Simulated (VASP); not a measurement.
# Ir in VASP: relaxation of the atoms with PBE+D3(BJ)

Aim: the relaxation of the atoms of Ir with PBE+D3(BJ).

Everything below comes from runs of VASP 6.6.1. Logs are shortened: lines on timing, memory, paths and dates and some standing lists are left out, and cuts for length are marked.

## 1. The cell of the first run

The cell holds a slab with vacuum, 4 atoms: a = 2.715 Å, b = 2.715 Å, c = 20.649 Å, α = 90.00°, β = 90.00°, γ = 120.00°.

## 2. Relaxation of the atoms, PBE+D3(BJ)

File INCAR:

```
SYSTEM = Ir
PREC     = Accurate       ! precision mode
ENCUT    = 520            ! plane-wave cutoff, eV
EDIFF    = 1E-7           ! SCF threshold, eV
ISMEAR   = 0              ! smearing method
SIGMA    = 0.05           ! smearing width, eV
LREAL    = .False.        ! projectors in reciprocal space
LASPH    = .True.         ! aspherical terms in the spheres
NELM     = 60             ! most SCF steps
ALGO     = Fast           ! electronic algorithm
ISIF     = 2              ! what is computed and relaxed
LWAVE    = .False.        ! write WAVECAR
LCHARG   = .False.        ! write CHGCAR
LDIPOL   = .True.       
IDIPOL   = 3            
DIPOL    = 0.5 0.5 0.500
GGA      = PE             ! functional
IVDW     = 12             ! dispersion correction
IBRION   = 2              ! ionic algorithm
NSW      = 100            ! ionic steps
EDIFFG   = -0.03          ! ionic threshold
```

File KPOINTS:

```
regular mesh
0
Gamma
  24 24 1
  0 0 0
```

File POSCAR:

```
Ir
1.0
    2.7145829330      0.0000000000      0.0000000000
   -1.3572914665      2.3508977806      0.0000000000
    0.0000000000      0.0000000000     20.6493430503
Ir
4
Direct
    0.0000000000      0.0000000000      0.3389938354
    0.6666666667      0.3333333333      0.4463312785
    0.3333333333      0.6666666667      0.5536687215
    0.0000000000      0.0000000000      0.6610061646
```

Potentials or basis: VASP PAW PBE potentials, release 64 (Ir).

On the command line:

```console
> cat potpaw_PBE.64/Ir/POTCAR > POTCAR
> mpirun -np 1 vasp_std > vasp.out
```

OUTCAR:

```text
SYSTEM = Ir
   PREC = Accurate
   ENCUT = 520
   EDIFF = 1E-7
   ISMEAR = 0
   LREAL = .False.
   LASPH = .True.
   NELM = 60
   ISIF = 2
   GGA = PE
   IVDW = 12
   IBRION = 2
   NSW = 100
   EDIFFG = -0.03
 IVDW          = 12

 ion  position               nearest neighbor table
   1  0.000  0.000  0.339-   2 2.71   2 2.71   2 2.71
   2  0.667  0.333  0.446-   3 2.71   3 2.71   3 2.71   1 2.71   1 2.71   1 2.71
   3  0.333  0.667  0.554-   2 2.71   2 2.71   2 2.71   4 2.71   4 2.71   4 2.71
   4  0.000  0.000  0.661-   3 2.71   3 2.71   3 2.71

  LATTYP: Found a hexagonal cell.
 ALAT       =     2.7145829330
 C/A-ratio  =     7.6068197436

  Lattice vectors:

 A1 = (   2.7145829330,   0.0000000000,   0.0000000000)
 A2 = (  -1.3572914665,   2.3508977806,   0.0000000000)
 A3 = (   0.0000000000,   0.0000000000,  20.6493430503)

Analysis of symmetry for initial positions (statically):
=====================================================================
 Subroutine PRICEL returns:
 Original cell was already a primitive cell.

 Routine SETGRP: Setting up the symmetry group for a
 hexagonal supercell.

 Subroutine GETGRP returns: Found 12 space group operations
 (whereof 12 operations were pure point group operations)
 out of a pool of 24 trial point group operations.

The static configuration has the point symmetry D_3d.

Analysis of symmetry for dynamics (positions and initial velocities):
=====================================================================
 Subroutine PRICEL returns:
 Original cell was already a primitive cell.

 Routine SETGRP: Setting up the symmetry group for a
 hexagonal supercell.

 Subroutine GETGRP returns: Found 12 space group operations
 (whereof 12 operations were pure point group operations)
 out of a pool of 24 trial point group operations.

The dynamic configuration has the point symmetry D_3d.

 Subroutine INISYM returns: Found 12 space group operations
 (whereof 12 operations are pure point group operations),
 and found     1 'primitive' translations

----------------------------------------------------------------------------------------

                                     Primitive cell

  volume of cell :     131.7781

  direct lattice vectors                    reciprocal lattice vectors
     2.714582933  0.000000000  0.000000000     0.368380714  0.212684705  0.000000000
    -1.357291466  2.350897781  0.000000000     0.000000000  0.425369409  0.000000000
     0.000000000  0.000000000 20.649343050     0.000000000  0.000000000  0.048427691

  length of vectors
     2.714582933  2.714582933 20.649343050     0.425369409  0.425369409  0.048427691

  position of ions in fractional coordinates (direct lattice)
     0.000000000  0.000000000  0.338993835
     0.666666667  0.333333333  0.446331278
     0.333333333  0.666666667  0.553668722
     0.000000000  0.000000000  0.661006165

  ion indices of the primitive-cell ions
   primitive index   ion index
                 1           1
                 2           2
                 3           3
                 4           4

----------------------------------------------------------------------------------------

 KPOINTS: regular mesh

Automatic generation of k-mesh.
 Grid dimensions read from file:
 generate k-points for:   24   24    1

 Generating k-lattice:

  Cartesian coordinates                     Fractional coordinates (reciprocal lattice)
     0.015349196  0.008861863  0.000000000     0.041666667  0.000000000  0.000000000
     0.000000000  0.017723725  0.000000000     0.000000000  0.041666667  0.000000000
     0.000000000  0.000000000  0.048427691     0.000000000  0.000000000  1.000000000

  Length of vectors
     0.017723725  0.017723725  0.048427691

  Shift w.r.t. Gamma in fractional coordinates (k-lattice)
     0.000000000  0.000000000  0.000000000

 Subroutine IBZKPT returns following result:
 ===========================================

 Found     61 irreducible k-points:

 Following reciprocal coordinates:
            Coordinates               Weight
  0.000000  0.000000  0.000000      1.000000
  0.041667  0.000000  0.000000      6.000000
  0.083333  0.000000  0.000000      6.000000
  0.125000  0.000000  0.000000      6.000000
  0.166667  0.000000  0.000000      6.000000
  0.208333  0.000000  0.000000      6.000000
[... 16 lines left out ...]
  0.416667  0.041667  0.000000     12.000000
  0.458333  0.041667  0.000000     12.000000
 [... further k-points ...]
   k-points           NKPTS =     61   k-points in BZ     NKDIM =     61   number of bands    NBANDS=     22
   number of dos      NEDOS =    301   number of ions     NIONS =      4
   total plane-waves  NPLWV =  64000
   dimension x,y,z NGX =    20 NGY =   20 NGZ =  160
   dimension x,y,z NGXF=    40 NGYF=   40 NGZF=  320
   ions per type =               4
   NGX,Y,Z   is equivalent  to a cutoff of  12.25, 12.25, 12.88 a.u.
   NGXF,Y,Z  is equivalent  to a cutoff of  24.50, 24.50, 25.76 a.u.
 SYSTEM =  Ir
   PREC   = accura    normal or accurate (medium, high low for compatibility)
   ISTART =      0    job   : 0-new  1-cont  2-samecut
   ICHARG =      2    charge: 1-file 2-atom 10-const
   ISPIN  =      1    spin polarized calculation?
   LNONCOLLINEAR =      F non collinear calculations
   LSORBIT =      F    spin-orbit coupling
   LASPH  =      T    aspherical Exc in radial PAW
   ENCUT  =  520.0 eV  38.22 Ry    6.18 a.u.   5.05  5.05 38.39*2*pi/ulx,y,z
   NELM   =     60;   NELMIN=  2; NELMDL= -5     # of ELM steps
   EDIFF  = 0.1E-06   stopping-criterion for ELM
   LREAL  =      F    real-space projection
   EDIFFG = -.3E-01   stopping-criterion for IOM
   NSW    =    100    number of steps for IOM
   IBRION =      2    ionic relax: 0-MD 1-quasi-New 2-CG
   NFREE  =      1    steps in history (QN), initial steepest desc. (CG)
   ISIF   =      2    stress and relaxation
   ISYM   =      2    0-nonsym 1-usesym 2-fastsym
   POTIM  = 0.5000    time-step for ionic-motion
   TEBEG  =    0.0;   TEEND  =   0.0 temperature during run
   PSTRESS=    0.0 pullay stress
   NELECT =      36.0000    total number of electrons
   NUPDOWN=      -1.0000    fix difference up-down
   EMIN   =  10.00;   EMAX   =-10.00  energy-range for DOS
   EFERMI =   0.00;   METHOD = LEGACY
   ISMEAR =     0;   SIGMA  =   0.05  broadening in eV -4-tet -1-fermi 0-gaus
   EFERMI_NEDOS =   21; number of points for ismear=-14 and -15
   IALGO  =     68    algorithm
   IMIX   =      4    mixing-type and parameters
     AMIX     =   0.40;   BMIX     =  1.00
     AMIX_MAG =   1.60;   BMIX_MAG =  1.00
  volume/ion in A,a.u.               =      32.94       222.32
  Fermi-wavevector in a.u.,A,eV,Ry     =   1.062253  2.007367 15.352561  1.128381
  Thomas-Fermi vector in A             =   2.197697
   LORBIT       =      0    0 simple, 1 ext, 2 COOP (PROOUT), +10 PAW based schemes
   GGA     = PE    functional components
   LHFCALC =     F    Hartree Fock is set to
   AEXX    =    0.0000 exact exchange contribution
   IVDW    =    12    specifies the selected vdW correction
   LEPSILON=     F    determine dielectric tensor
   LRPA    =     F    only Hartree local field effects (RPA)
 conjugate gradient relaxation of ions
 non-spin polarized calculation
 RMM-DIIS sequential band-by-band and
 Gauss-broadening in eV      SIGMA  =   0.05
  energy-cutoff  :      520.00
  volume of cell :      131.78
 maximum number of plane-waves:      3583
   NGX = 11   NGY = 11   NGZ = 77

--------------------------------------- Ionic step        1  -------------------------------------------

 number of electron      36.0000000 magnetization

 Free energy of the ion-electron system (eV)
  ---------------------------------------------------
  ext. energy  EPLUGINS =         0.00000000
  ---------------------------------------------------
  free energy    TOTEN  =       -33.62372569 eV

  energy without entropy =      -33.61987839  energy(sigma->0) =      -33.62180204

------------------------ aborting loop because EDIFF is reached ----------------------------------------

 Edisp (eV)   -2.16201

 E8    (eV) :    -1.0434

  FORCE on cell =-STRESS in cart. coord.  units (eV):
  Direction    XX          YY          ZZ          XY          YZ          ZX
  --------------------------------------------------------------------------------------
  -------------------------------------------------------------------------------------
  Total      -3.86953    -3.86953    -1.82975     0.00000    -0.00000    -0.00000
  in kB     -47.04628   -47.04628   -22.24643     0.00000    -0.00000    -0.00000
  external pressure =      -38.78 kB  Pullay stress =        0.00 kB
[... 149 lines left out ...]
  energy  without entropy=      -35.7896302899  energy(sigma->0) =      -35.79161007

--------------------------------------- Ionic step        5  -------------------------------------------

 number of electron      35.9999997 magnetization

 dipolmoment           0.000000      0.000000     -0.000000 electrons x Angstroem

------------------------ aborting loop because EDIFF is reached ----------------------------------------

 Edisp (eV)   -2.17656

 E8    (eV) :    -1.0509

  FORCE on cell =-STRESS in cart. coord.  units (eV):
  Direction    XX          YY          ZZ          XY          YZ          ZX
  --------------------------------------------------------------------------------------
  -------------------------------------------------------------------------------------
  Total      -3.34895    -3.34895     0.00713     0.00000     0.00000     0.00000
  in kB     -40.71697   -40.71697     0.08666     0.00000     0.00000     0.00000
  external pressure =      -27.12 kB  Pullay stress =        0.00 kB
[... 23 lines left out ...]
  energy  without entropy=      -35.7902059623  energy(sigma->0) =      -35.79207586

--------------------------------------- Ionic step        6  -------------------------------------------

 number of electron      35.9999997 magnetization

 dipolmoment           0.000000      0.000000      0.000000 electrons x Angstroem

 Free energy of the ion-electron system (eV)
  ---------------------------------------------------
  ext. energy  EPLUGINS =         0.00000000
  ---------------------------------------------------
  free energy    TOTEN  =       -33.61852939 eV

  energy without entropy =      -33.61471661  energy(sigma->0) =      -33.61662300

 E-fermi :   1.2989     XC(G=0):  -6.9285

 val. band max:        1.2831983626   @ k =   0.2500   0.1250   0.0000
 cond. band min:       1.3000343942   @ k =   0.2083   0.0417   0.0000
 fundamental gap:      0.0168360316
 Fermi energy:         1.2989126119

 k-point     1 :       0.0000    0.0000    0.0000
  band No.  band energies     occupation
      1      -9.3029      2.00000
      2      -7.7826      2.00000
      3      -6.5807      2.00000
      4      -6.5125      2.00000
      5      -2.7191      2.00000
      6      -2.5992      2.00000
[... 574 lines left out ...]
      6      -4.3184      2.00000
[... 14 lines left out ...]
     21       3.0858      0.00000
     22       4.3213      0.00000

 [... further k-points ...]

------------------------ aborting loop because EDIFF is reached ----------------------------------------

 vacuum level on the upper side and lower side of the slab       (xc-potential included)        -0.049        -0.049

 Edisp (eV)   -2.17566

 E8    (eV) :    -1.0504

  FORCE on cell =-STRESS in cart. coord.  units (eV):
  Direction    XX          YY          ZZ          XY          YZ          ZX
  --------------------------------------------------------------------------------------
  -------------------------------------------------------------------------------------
  Total      -3.36278    -3.36278    -0.05093     0.00000     0.00000    -0.00000
  in kB     -40.88518   -40.88518    -0.61915     0.00000     0.00000    -0.00000
  external pressure =      -27.46 kB  Pullay stress =        0.00 kB
[... 19 lines left out ...]
  FREE ENERGIE OF THE ION-ELECTRON SYSTEM (eV)
  ---------------------------------------------------
  free  energy   TOTEN  =       -35.7941927173 eV

  energy  without entropy=      -35.7903799309  energy(sigma->0) =      -35.79228632

 reached required accuracy - stopping structural energy minimisation

 vacuum level on the upper side and lower side of the slab         6.779         6.779
```

It took 28 min on 1 thread of Oxide Virtual Turin-like, shared host; peak memory 0.32 GiB.

What came out:

```
Free energy                : -35.7942 eV
Energy gained by relaxing  : 2.1 meV/atom
Ionic steps                : 6
Band gap on the k mesh     : zero (bands 18 and 19 overlap by 2.39 eV)
Dispersion energy per atom : -0.544 eV
```

The path:
```
step  energy change (eV)  largest force (eV/Å)  pressure (GPa)
   1              0.0000                0.2475           -3.88
   2             -0.0050                0.1391           -3.46
   3             -0.0078                0.1158           -2.90
   4             -0.0079                0.1217           -2.81
   5             -0.0082                0.0807           -2.71
   6             -0.0085                0.0009           -2.75
```

Final structure:
```
Ir
1.0
     2.71458    0.00000    0.00000
    -1.35729    2.35090    0.00000
     0.00000    0.00000   20.64934
Ir
4
Direct
  0.00000 0.00000 0.34049
  0.66667 0.33333 0.44690
  0.33333 0.66667 0.55310
  0.00000 0.00000 0.65951
```

Caveat: the highest band is partly filled, so the run has too few bands; spin-orbit coupling is left out, which moves the levels of the heavy elements.
